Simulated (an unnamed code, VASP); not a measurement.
# Two plane-wave programs on In

```
In
1.0
    -1.66479    1.66479    2.41304
     1.66479   -1.66479    2.41304
     1.66479    1.66479   -2.41304
In
1
Direct
  0.00000 0.00000 0.00000
```

Alike in both runs: task relaxation of cell and atoms; functional PBE; k mesh 14 × 14 × 14; occupations gaussian, width 0.1 eV; no spin polarisation.

|  | VASP | unnamed code |
| --- | --- | --- |
| version | VASP 6.6.1 | unnamed code |
| potentials or method | VASP PAW PBE potentials, release 64 (In_d), cutoff 500 eV | scalar-relativistic, plane waves, PAW |
| valence electrons in the cell | 13 | 13 |

```tsv
	VASP	unnamed code	unnamed code less VASP
gap on the k mesh at the Fermi level, each at its own relaxed structure (eV)	none	none	-
relaxed volume (Å³/atom)	27.51	27.41	-0.104
relaxed cell length with the largest relative difference (Å)	3.444	3.439	-0.0043
```

A gap of «none» marks a metal or a gap that the smearing closes.

Cost of the runs:

- unnamed code: 10 s of wall time on 2 threads of an Arm Neoverse V2, started by `dft run input.yaml --threads 2 --pin off --max-ram 5120MiB --backend cpu --events-out ev --progress --plain --runs-dir out`.

Each run was timed once on a shared host, so it is rough. The unnamed code's time covers its whole relaxation, of 6 steps. The unnamed code was a development build. These times show the scale of the cost.
